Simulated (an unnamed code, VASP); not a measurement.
# Ru: VASP beside the unnamed code

File INCAR:

```
SYSTEM = Ru
PREC = Accurate ; ENCUT = 520
EDIFF = 1E-6 ; ISMEAR = -1
SIGMA = 0.1 ; LREAL = .False.
LASPH = .True. ; NELM = 100
ALGO = Normal ; ISIF = 2
LWAVE = .False. ; LCHARG = .False.
GGA = CA ; NBANDS = 13
```

Contents of KPOINTS:

```
regular mesh
0
Gamma
  17 17 17
  0 0 0
```

The input POSCAR:

```
Ru
1.0
   -1.5393432125      1.5393432125      1.5393432125
    1.5393432125     -1.5393432125      1.5393432125
    1.5393432125      1.5393432125     -1.5393432125
Ru
1
Direct
    0.0000000000      0.0000000000      0.0000000000
```

Input for the unnamed code:

```yaml
crystal:
  lattice:
    - [-1.5393432125, 1.5393432125, 1.5393432125]
    - [1.5393432125, -1.5393432125, 1.5393432125]
    - [1.5393432125, 1.5393432125, -1.5393432125]
  atoms:
    - { symbol: Ru, position: [0.0, 0.0, 0.0] }
hamiltonian:
  xc: lda
  pseudopotentials:
    kind: paw
    paw:
      Ru: "pseudopotentials/Ru.paw"
basis:
  ecutwfc: 420
  fft_grid_basis: typed
kpoints:
  mp_grid: { grid: [17, 17, 17], shift: [0, 0, 0] }
magnetization:
  spin_polarized: false
scf:
  occupations: { method: fermi_dirac, width: 0.1 }
  lower_state_search: "off"
output:
  stress: true
```

Alike in both runs: task single point; functional LDA; k mesh 17 × 17 × 17; occupations fermi-dirac, width 0.1 eV; no spin polarisation.

```csv
,VASP,unnamed code
version,VASP 6.6.1,unnamed code
potentials or method,"VASP PAW LDA potentials, release 64 (Ru_pv), cutoff 520 eV","plane waves (420 eV) with PAW, scalar-relativistic"
valence electrons in the cell,14,16
```

The unnamed code gave:

* pressure (GPa): -20.9

Question: What did VASP give for the same quantities?

Answer: Pressure (GPa): -20.3.

LDA's correlation is that of Perdew and Zunger in VASP and of Perdew and Wang (1992) in the unnamed code. VASP's potentials hold 14 valence electrons a cell and the unnamed code's 16, so a difference there can come from the potentials and not from the codes.

Time and hardware:

|  | VASP | unnamed code |
| --- | --- | --- |
| wall time | not given | 1 s |
| run on | 1 core | 2 threads |
| processor | Intel Xeon 8259CL | Arm Neoverse V1 |
| launch command | `mpirun -np 1 vasp_std > vasp.out` | not recorded |

Each time is that of a single run on a shared host, so it is rough. A time includes anything else that the run computed. The unnamed code was a development build.
